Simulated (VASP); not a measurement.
# WC: electric field gradients with PBEsol

Crystal: WC.

```
CELL_PARAMETERS angstrom
2.90050 0.00000 0.00000
-1.45025 2.51191 0.00000
0.00000 0.00000 2.77242
ATOMIC_POSITIONS crystal
W 0.00000 0.00000 0.00000
C 0.66667 0.33333 0.50000
```

This cell differs from its parent crystal: zz strain of -2 %.

```
Program                : VASP 6.6.1
Task                   : electric field gradients
Functional             : PBEsol
Potentials or basis    : VASP PAW PBE potentials, release 64 (W_sv, C)
Cutoff                 : 520 eV
k mesh                 : 13 × 13 × 12
Occupations            : fermi-dirac, width 0.05 eV
Spin                   : no spin polarisation
Dipole correction      : no
Further INCAR settings : ALGO = Normal; EDIFF = 1e-08; NBANDS = 16
```

* Pressure: 10.2 GPa
* Band gap on the k mesh: zero (bands 9 and 10 overlap by 1.28 eV)
* Largest electric field gradient by atom: W -196.8; C -0.5 V/Å²

Stress tensor (GPa, compression positive):
```
 4.45  0.00  0.00
 0.00  4.45  0.00
 0.00  0.00 21.71
```

Levels at points of the mesh, in eV from the Fermi level:
| k point | band 6 | band 7 | band 8 | band 9 | band 10 | band 11 | band 12 | band 13 |
| --- | --- | --- | --- | --- | --- | --- | --- | --- |
| (0.00, 0.00, 0.00) | -4.48 | -3.61 | -3.61 | 0.32 | 3.39 | 3.39 | 5.88 | 5.88 |
| (0.00, 0.00, 0.50) | -8.83 | -2.30 | -2.30 | -0.63 | -0.63 | 4.18 | 4.47 | 4.47 |

Electric field gradients, principal values (V/Å²):
```
atom   least  middle  greatest (by size)
 1 W  98.383  98.384            -196.768
 2 C   0.227   0.228              -0.456
```

It took 21 s on 1 thread of Intel(R) Xeon(R) Processor (Emerald Rapids), with other jobs on the host, peak memory 0.18 GiB.

Caveat: the cell differs from its parent crystal (zz strain of -2 %); the stress differs along the axes, from 4 to 22 GPa; without QUAD_EFG the Cq values of the log hold for a quadrupole moment of 1 mb, not for the nuclei; the PAW data sets were made with another functional, which shifts forces and pressure a little; spin-orbit coupling is left out, which moves the levels of the heavy elements.
